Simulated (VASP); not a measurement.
The system is Si7N.

```xyz
8
Lattice="-3.1025 3.1025 3.1025 3.1025 -3.1025 3.1025 3.1025 3.1025 -3.1025" Properties=species:S:1:pos:R:3 pbc="T T T"
Si    3.1025    0.0000    0.0000
Si    0.0000    0.0000    3.1025
Si    0.0000    3.1025    0.0000
Si    1.5512    1.5512   -1.5512
Si    1.5512   -1.5512    1.5512
Si   -1.5512    1.5512    1.5512
Si    1.5512    1.5512    1.5512
N     0.0000    0.0000    0.0000
```

The cell was generated, and may not be a known phase.

- Program: VASP 6.6.1
- Task: relaxation of cell and atoms
- Functional: PBE
- Potentials or basis: VASP PAW PBE potentials, release 64 (Si, N)
- Cutoff: 600 eV
- k mesh: 4 × 4 × 4
- Occupations: gaussian, width 0.2 eV
- Spin: no spin polarisation

At the start: pressure -8.4 GPa; volume 14.93 Å³/atom.

Question: How do energy, volume and symmetry change on relaxing?

Answer: Over 3 steps the energy falls by 41.3 meV/atom and the volume is 13.50 Å³/atom (-9.6 %); space group Im-3m (No. 229, to 0.1 Å) before and after.

Step by step:
| step | energy change (eV) | largest force (eV/Å) | pressure (GPa) | volume (Å³) |
| --- | --- | --- | --- | --- |
| 1 | 0.0000 | 0.0000 | -8.42 | 119.45 |
| 2 | -0.3219 | 0.0000 | 1.72 | 106.39 |
| 3 | -0.3306 | 0.0000 | 0.00 | 108.03 |

Final structure:
```
Si N
1.0
    -3.00026    3.00026    3.00026
     3.00026   -3.00026    3.00026
     3.00026    3.00026   -3.00026
Si N
7 1
Direct
  0.00000 0.50000 0.50000
  0.50000 0.50000 0.00000
  0.50000 0.00000 0.50000
  0.00000 0.00000 0.50000
  0.00000 0.50000 0.00000
  0.50000 0.00000 0.00000
  0.50000 0.50000 0.50000
  0.00000 0.00000 0.00000
```

Caveat: an odd number of electrons without spin polarisation forces a metal; a magnetic or distorted state may lie lower.

Timing: the PBE cell relaxation behind this (8 atoms in its input) took 65 s of wall time on one MPI rank of Intel Xeon (Emerald Rapids). The command was `mpirun -np 1 vasp_std > vasp.out`. The host was shared, so the time is rough.
